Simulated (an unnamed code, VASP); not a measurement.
# One calculation of GaN, two programs

POSCAR

```
GaN
1.0
    4.6144115089     -0.1858916166      0.0146400197
    0.1858916166     -4.4745264361      0.0994444867
   -0.0146400197      0.0994444867     -4.5902102202
Ga N
4 4
Direct
   -0.0078509207      0.5389014785      0.4346210135
    0.4862415831      0.0227623348      0.4964713079
    0.4984380865      0.5131367107      0.0107433050
   -0.0203560958     -0.0856291344      0.0293179779
    0.7234409193      0.7656762388      0.7428051672
    0.2505087521      0.1976582320      0.7621541119
    0.3000337044      0.7907396168      0.2766305952
    0.7695439711      0.2567545227      0.2472565213
```

The input INCAR.step1:

```
  PREC = Accurate
  ENCUT = 520
  ISMEAR = 0
  SIGMA = 0.2
  LREAL = False
  LASPH = True
  NELM = 100
  NBANDS = 46
  GGA = PE
  ALGO = Normal
  EDIFF = 1E-4
  LWAVE = True
  LCHARG = False
```

Contents of INCAR.step2:

```
  PREC = Accurate
  ENCUT = 520
  EDIFF = 1E-7
  ISMEAR = 0
  SIGMA = 0.2
  LREAL = False
  LASPH = True
  NELM = 100
  ALGO = Normal
  ISIF = 2
  LWAVE = False
  LCHARG = False
  METAGGA = R2SCAN
  LMIXTAU = True
  NBANDS = 46
  ISTART = 1
```

The input KPOINTS:

```
regular mesh
0
Gamma
  6 6 6
```

Input for the unnamed code:

```yaml
crystal:
  lattice:
    - [4.6144115089, -0.1858916166, 0.0146400197]
    - [0.1858916166, -4.4745264361, 0.0994444867]
    - [-0.0146400197, 0.0994444867, -4.5902102202]
  atoms:
    - { symbol: Ga, position: [-0.0078509207, 0.5389014785, 0.4346210135] }
    - { symbol: Ga, position: [0.4862415831, 0.0227623348, 0.4964713079] }
    - { symbol: Ga, position: [0.4984380865, 0.5131367107, 0.010743305] }
    - { symbol: Ga, position: [-0.0203560958, -0.0856291344, 0.0293179779] }
    - { symbol: "N", position: [0.7234409193, 0.7656762388, 0.7428051672] }
    - { symbol: "N", position: [0.2505087521, 0.197658232, 0.7621541119] }
    - { symbol: "N", position: [0.3000337044, 0.7907396168, 0.2766305952] }
    - { symbol: "N", position: [0.7695439711, 0.2567545227, 0.2472565213] }
basis:
  ecutwfc: 500
kpoints:
  mp_grid: { grid: [6, 6, 6] }
hamiltonian:
  xc: r2scan
scf:
  occupations: { method: gaussian, width: 0.2 }
output:
  forces: true
  stress: true
  eigenvalues: true
```

Change from the starting cell: all atoms moved at random (sigma 0.15 Å a component), cell strained at random (sigma 0.05).

Alike in both runs: task single point; functional r2SCAN; k mesh 6 × 6 × 6; occupations gaussian, width 0.2 eV; no spin polarisation.

```csv
,VASP,unnamed code
version,VASP 6.6.1,unnamed code
potentials or method,"VASP PAW PBE potentials, release 64 (Ga_d, N), cutoff 520 eV","scalar-relativistic, plane waves, PAW"
valence electrons in the cell,72,72
```

VASP gave:

| Quantity | Value |
| --- | --- |
| pressure (GPa) | 3.5 |
| traceless stress, the component that is largest in VASP (GPa) | 11.93 |
| rms of the force components (eV/Å) | 2.812 |

Task: Which values does the unnamed code return?

Result: Pressure (GPa): 2.6; traceless stress, the component that is largest in VASP (GPa): 11.64; rms of the force components (eV/Å): 2.789.

VASP's potentials were made for PBE, not for r2SCAN. Atom by atom the forces differ by 0.039 eV/Å (rms over components).

Time and hardware:

|  | unnamed code | VASP |
| --- | --- | --- |
| wall time | 64 s | not given |
| run on | 1 thread | 1 core |
| processor | Intel Xeon Platinum 8488C (Sapphire Rapids) | Intel Xeon 6975P-C (Granite Rapids) |
| launch command | `dft run input.yaml --threads 1 --pin off --max-ram 2560MiB --backend cpu --events-out ev --progress --plain --runs-dir out` | `mpirun -np 1 vasp_std > vasp.out` |

Each time is that of a single run on a host shared with other jobs, which can slow it. A time includes anything else that the run computed. The unnamed code was a development build. These times show the scale of the cost.
